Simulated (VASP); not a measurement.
# Ge (Fd-3m) in VASP: single point with PBEsol

Aim: the single point of Ge with PBEsol.

Everything below comes from runs of VASP 6.6.1. Logs are shortened: lines on timing, memory, paths and dates and some standing lists are left out, and cuts for length are marked.

## 1. The cell of the first run

Symmetry: Fd-3m, No. 227, cubic system. Conventional cell: a = 5.676 Å, b = 5.676 Å, c = 5.676 Å, α = 90.00°, β = 90.00°, γ = 90.00°. Within 3.2 Å of Ge (site symmetry -43m) lie 4 Ge at 2.46 Å.

## 2. Single point, PBEsol

INCAR reads:

```
SYSTEM = Ge
PREC = Accurate
ENCUT = 500
EDIFF = 1E-6
ISMEAR = -1
SIGMA = 0.02
LREAL = .FALSE.
LASPH = .TRUE.
NELM = 120
ALGO = Normal
ISIF = 2
LWAVE = .FALSE.
LCHARG = .FALSE.
GGA = PS
NBANDS = 21
GGA_COMPAT = .FALSE.
```

KPOINTS reads:

```
Automatic mesh
0
G
  10 10 10
  0 0 0
```

POSCAR reads:

```
Ge
1.0
    0.0000000000      2.8378036876      2.8378036876
    2.8378036876      0.0000000000      2.8378036876
    2.8378036876      2.8378036876      0.0000000000
Ge
2
Direct
   -0.1250000000     -0.1250000000     -0.1250000000
    0.1250000000      0.1250000000      0.1250000000
```

Potentials or basis: VASP PAW PBE potentials, release 64 (Ge_d).

On the command line:

```console
$ cat potpaw_PBE.64/Ge_d/POTCAR > POTCAR
$ mpirun -np 1 vasp_std > vasp.out
```

OUTCAR:

```text
SYSTEM = Ge
   PREC = Accurate
   ENCUT = 500
   EDIFF = 1E-6
   ISMEAR = -1
   LREAL = .FALSE.
   LASPH = .TRUE.
   NELM = 120
   ISIF = 2
   GGA = PS

 ion  position               nearest neighbor table
   1  0.875  0.875  0.875-   2 2.46   2 2.46   2 2.46   2 2.46
   2  0.125  0.125  0.125-   1 2.46   1 2.46   1 2.46   1 2.46

  LATTYP: Found a face centered cubic cell.
 ALAT       =     5.6756073752

  Lattice vectors:

 A1 = (   0.0000000000,   2.8378036876,   2.8378036876)
 A2 = (   2.8378036876,   0.0000000000,   2.8378036876)
 A3 = (   2.8378036876,   2.8378036876,   0.0000000000)

Analysis of symmetry for initial positions (statically):
=====================================================================
 Subroutine PRICEL returns:
 Original cell was already a primitive cell.

 Routine SETGRP: Setting up the symmetry group for a
 face centered cubic supercell.

 Subroutine GETGRP returns: Found 48 space group operations
 (whereof 12 operations were pure point group operations)
 out of a pool of 48 trial point group operations.

The static configuration has the point symmetry D_3d.
 The point group associated with its full space group is O_h .

Analysis of symmetry for dynamics (positions and initial velocities):
=====================================================================
 Subroutine PRICEL returns:
 Original cell was already a primitive cell.

 Routine SETGRP: Setting up the symmetry group for a
 face centered cubic supercell.

 Subroutine GETGRP returns: Found 48 space group operations
 (whereof 12 operations were pure point group operations)
 out of a pool of 48 trial point group operations.

The dynamic configuration has the point symmetry D_3d.
 The point group associated with its full space group is O_h .

 Subroutine INISYM returns: Found 48 space group operations
 (whereof 12 operations are pure point group operations),
 and found     1 'primitive' translations

----------------------------------------------------------------------------------------

                                     Primitive cell

  volume of cell :      45.7064

  direct lattice vectors                    reciprocal lattice vectors
     0.000000000  2.837803688  2.837803688    -0.176192596  0.176192596  0.176192596
     2.837803688  0.000000000  2.837803688     0.176192596 -0.176192596  0.176192596
     2.837803688  2.837803688  0.000000000     0.176192596  0.176192596 -0.176192596

  length of vectors
     4.013260462  4.013260462  4.013260462     0.305174529  0.305174529  0.305174529

  position of ions in fractional coordinates (direct lattice)
     0.875000000  0.875000000  0.875000000
     0.125000000  0.125000000  0.125000000

  ion indices of the primitive-cell ions
   primitive index   ion index
                 1           1
                 2           2

----------------------------------------------------------------------------------------

 KPOINTS: Automatic mesh

Automatic generation of k-mesh.
 Grid dimensions read from file:
 generate k-points for:   10   10   10

 Generating k-lattice:

  Cartesian coordinates                     Fractional coordinates (reciprocal lattice)
    -0.017619260  0.017619260  0.017619260     0.100000000  0.000000000  0.000000000
     0.017619260 -0.017619260  0.017619260     0.000000000  0.100000000  0.000000000
     0.017619260  0.017619260 -0.017619260     0.000000000  0.000000000  0.100000000

  Length of vectors
     0.030517453  0.030517453  0.030517453

  Shift w.r.t. Gamma in fractional coordinates (k-lattice)
     0.000000000  0.000000000  0.000000000

 Subroutine IBZKPT returns following result:
 ===========================================

 Found     47 irreducible k-points:

 Following reciprocal coordinates:
            Coordinates               Weight
  0.000000  0.000000  0.000000      1.000000
  0.100000  0.000000  0.000000      8.000000
  0.200000  0.000000  0.000000      8.000000
  0.300000  0.000000  0.000000      8.000000
  0.400000  0.000000  0.000000      8.000000
  0.500000  0.000000  0.000000      4.000000
[... 16 lines left out ...]
  0.300000  0.300000  0.000000      6.000000
  0.400000  0.300000  0.000000     24.000000
 [... further k-points ...]
   k-points           NKPTS =     47   k-points in BZ     NKDIM =     47   number of bands    NBANDS=     21
   number of dos      NEDOS =    301   number of ions     NIONS =      2
   total plane-waves  NPLWV =  27000
   dimension x,y,z NGX =    30 NGY =   30 NGZ =   30
   dimension x,y,z NGXF=    60 NGYF=   60 NGZF=   60
   ions per type =               2
   NGX,Y,Z   is equivalent  to a cutoff of  12.43, 12.43, 12.43 a.u.
   NGXF,Y,Z  is equivalent  to a cutoff of  24.85, 24.85, 24.85 a.u.
 SYSTEM =  Ge
   PREC   = accura    normal or accurate (medium, high low for compatibility)
   ISTART =      0    job   : 0-new  1-cont  2-samecut
   ICHARG =      2    charge: 1-file 2-atom 10-const
   ISPIN  =      1    spin polarized calculation?
   LNONCOLLINEAR =      F non collinear calculations
   LSORBIT =      F    spin-orbit coupling
   LASPH  =      T    aspherical Exc in radial PAW
   ENCUT  =  500.0 eV  36.75 Ry    6.06 a.u.   7.32  7.32  7.32*2*pi/ulx,y,z
   NELM   =    120;   NELMIN=  2; NELMDL= -5     # of ELM steps
   EDIFF  = 0.1E-05   stopping-criterion for ELM
   LREAL  =      F    real-space projection
   EDIFFG = 0.1E-04   stopping-criterion for IOM
   NSW    =      0    number of steps for IOM
   IBRION =     -1    ionic relax: 0-MD 1-quasi-New 2-CG
   NFREE  =      0    steps in history (QN), initial steepest desc. (CG)
   ISIF   =      2    stress and relaxation
   ISYM   =      2    0-nonsym 1-usesym 2-fastsym
   POTIM  = 0.5000    time-step for ionic-motion
   TEBEG  =    0.0;   TEEND  =   0.0 temperature during run
   PSTRESS=    0.0 pullay stress
   NELECT =      28.0000    total number of electrons
   NUPDOWN=      -1.0000    fix difference up-down
   EMIN   =  10.00;   EMAX   =-10.00  energy-range for DOS
   EFERMI =   0.00;   METHOD = LEGACY
   ISMEAR =    -1;   SIGMA  =   0.02  broadening in eV -4-tet -1-fermi 0-gaus
   EFERMI_NEDOS =   21; number of points for ismear=-14 and -15
   IALGO  =     38    algorithm
   IMIX   =      4    mixing-type and parameters
     AMIX     =   0.40;   BMIX     =  1.00
     AMIX_MAG =   1.60;   BMIX_MAG =  1.00
  volume/ion in A,a.u.               =      22.85       154.22
  Fermi-wavevector in a.u.,A,eV,Ry     =   1.390385  2.627447 26.302391  1.933171
  Thomas-Fermi vector in A             =   2.514325
   LORBIT       =      0    0 simple, 1 ext, 2 COOP (PROOUT), +10 PAW based schemes
   GGA     = PS    functional components
   LHFCALC =     F    Hartree Fock is set to
   AEXX    =    0.0000 exact exchange contribution
   IVDW    =     0    specifies the selected vdW correction
   LEPSILON=     F    determine dielectric tensor
   LRPA    =     F    only Hartree local field effects (RPA)
 non-spin polarized calculation
  energy-cutoff  :      500.00
  volume of cell :       45.71
 maximum number of plane-waves:      1211
 NGX is ok and might be reduce to    30

 number of electron      27.9999978 magnetization

 Free energy of the ion-electron system (eV)
  ---------------------------------------------------
  ext. energy  EPLUGINS =         0.00000000
  ---------------------------------------------------
  free energy    TOTEN  =        -9.87100858 eV

  energy without entropy =       -9.87091499  energy(sigma->0) =       -9.87096179

 E-fermi :   4.7829     XC(G=0): -10.0837

 val. band max:        4.7708642294   @ k =   0.0000   0.0000   0.0000
 cond. band min:       4.8647511481   @ k =   0.5000   0.0000   0.0000
 fundamental gap:      0.0938869187
 Fermi energy:         4.7828914794

 k-point     1 :       0.0000    0.0000    0.0000
  band No.  band energies     occupation
      1     -19.9783      2.00000
      2     -19.9783      2.00000
      3     -19.9783      2.00000
      4     -19.9424      2.00000
      5     -19.9424      2.00000
      6     -19.7354      2.00000
[... 13 lines left out ...]
     20      14.2254      0.00000
     21      14.2254      0.00000

 k-point     2 :       0.1000    0.0000    0.0000
  band No.  band energies     occupation
      1     -19.9839      2.00000
      2     -19.9839      2.00000
      3     -19.9766      2.00000
      4     -19.9347      2.00000
      5     -19.9347      2.00000
      6     -19.7442      2.00000
[... 13 lines left out ...]
     20      13.4861      0.00000
     21      13.4861      0.00000

 k-point     3 :       0.2000    0.0000    0.0000
  band No.  band energies     occupation
      1     -19.9926      2.00000
      2     -19.9926      2.00000
      3     -19.9724      2.00000
      4     -19.9208      2.00000
      5     -19.9208      2.00000
      6     -19.7560      2.00000
[... 13 lines left out ...]
     20      12.9747      0.00000
     21      12.9747      0.00000

 k-point     4 :       0.3000    0.0000    0.0000
  band No.  band energies     occupation
      1     -19.9987      2.00000
      2     -19.9987      2.00000
      3     -19.9670      2.00000
      4     -19.9093      2.00000
      5     -19.9093      2.00000
      6     -19.7645      2.00000
[... 13 lines left out ...]
     20      13.3453      0.00000
     21      13.3453      0.00000

 k-point     5 :       0.4000    0.0000    0.0000
  band No.  band energies     occupation
      1     -20.0015      2.00000
      2     -20.0015      2.00000
      3     -19.9626      2.00000
      4     -19.9030      2.00000
      5     -19.9030      2.00000
      6     -19.7686      2.00000
[... 13 lines left out ...]
     20      14.5697      0.00000
     21      14.5697      0.00000

 k-point     6 :       0.5000    0.0000    0.0000
  band No.  band energies     occupation
      1     -20.0023      2.00000
      2     -20.0023      2.00000
      3     -19.9609      2.00000
      4     -19.9013      2.00000
      5     -19.9013      2.00000
      6     -19.7696      2.00000
[... 13 lines left out ...]
     20      15.6793      0.00000
     21      15.8857      0.00000

 k-point     7 :       0.1000    0.1000    0.0000
  band No.  band energies     occupation
      1     -19.9840      2.00000
      2     -19.9819      2.00000
      3     -19.9819      2.00000
      4     -19.9367      2.00000
      5     -19.9265      2.00000
      6     -19.7602      2.00000
[... 13 lines left out ...]
     20      12.5150      0.00000
     21      14.3943      0.00000
[... 291 lines left out ...]
      1     -20.0222      2.00000
      2     -20.0097      2.00000
      3     -19.9341      2.00000
      4     -19.8832      2.00000
      5     -19.8748      2.00000
      6     -19.8016      2.00000
[... 13 lines left out ...]
     20      14.0712      0.00000
     21      15.4342      0.00000

 k-point    21 :      -0.3000    0.2000    0.0000
  band No.  band energies     occupation
      1     -20.0171      2.00000
      2     -20.0102      2.00000
      3     -19.9371      2.00000
      4     -19.8993      2.00000
      5     -19.8755      2.00000
      6     -19.7978      2.00000
[... 13 lines left out ...]
     20      13.9773      0.00000
     21      15.9844      0.00000

 k-point    22 :      -0.2000    0.2000    0.0000
  band No.  band energies     occupation
      1     -20.0072      2.00000
      2     -20.0069      2.00000
      3     -19.9516      2.00000
      4     -19.9105      2.00000
      5     -19.8878      2.00000
      6     -19.7888      2.00000
[... 13 lines left out ...]
     20      14.4623      0.00000
     21      15.0466      0.00000

 k-point    23 :       0.3000    0.3000    0.0000
  band No.  band energies     occupation
      1     -20.0012      2.00000
      2     -20.0012      2.00000
      3     -19.9787      2.00000
      4     -19.8953      2.00000
      5     -19.8544      2.00000
      6     -19.8433      2.00000
[... 13 lines left out ...]
     20      15.7499      0.00000
     21      15.7775      0.00000

 k-point    24 :       0.4000    0.3000    0.0000
  band No.  band energies     occupation
      1     -20.0113      2.00000
      2     -20.0057      2.00000
      3     -19.9624      2.00000
      4     -19.8804      2.00000
      5     -19.8605      2.00000
      6     -19.8375      2.00000
[... 13 lines left out ...]
     20      16.2422      0.00000
     21      16.4763      0.00000

 [... further k-points ...]

------------------------ aborting loop because EDIFF is reached ----------------------------------------

  FORCE on cell =-STRESS in cart. coord.  units (eV):
  Direction    XX          YY          ZZ          XY          YZ          ZX
  --------------------------------------------------------------------------------------
  -------------------------------------------------------------------------------------
  Total       -0.1187205     -0.1187205     -0.1187205     -0.0000000     -0.0000000      0.0000000
  in kB       -4.1615896     -4.1615896     -4.1615896     -0.0000000     -0.0000000      0.0000000
  external PRESSURE =      -4.1615896 kB  Pullay stress =       0.0000000 kB

 VOLUME and BASIS-vectors are now :
 -----------------------------------------------------------------------------
  energy-cutoff  :      500.00
  volume of cell :       45.71
      direct lattice vectors                 reciprocal lattice vectors
     0.000000000  2.837803688  2.837803688    -0.176192596  0.176192596  0.176192596
     2.837803688  0.000000000  2.837803688     0.176192596 -0.176192596  0.176192596
     2.837803688  2.837803688  0.000000000     0.176192596  0.176192596 -0.176192596

 POSITION                                       TOTAL-FORCE (eV/Angst)
 -----------------------------------------------------------------------------------
      4.96616      4.96616      4.96616         0.000000      0.000000      0.000000
      0.70945      0.70945      0.70945        -0.000000     -0.000000     -0.000000
 -----------------------------------------------------------------------------------
    total drift:                               -0.000000      0.000000      0.000000

  FREE ENERGIE OF THE ION-ELECTRON SYSTEM (eV)
  ---------------------------------------------------
  free  energy   TOTEN  =        -9.8710085835 eV

  energy  without entropy=       -9.8709149909  energy(sigma->0) =       -9.87096179
```

Wall time 37 s (1 thread of Intel Xeon (Emerald Rapids), shared host); peak memory 0.18 GiB.

Results:

| Property | Result |
| --- | --- |
| Free energy | -9.8710 eV |
| Pressure | -0.4 GPa |
| Band gap on the k mesh | zero (filled and empty bands touch) |

Caveat: semilocal functionals underestimate gaps, and a narrow one can read as zero; the PAW data sets were made with another functional, which shifts forces and pressure a little.

The gap in the log of VASP goes by the Fermi energy; the results here count the filled bands.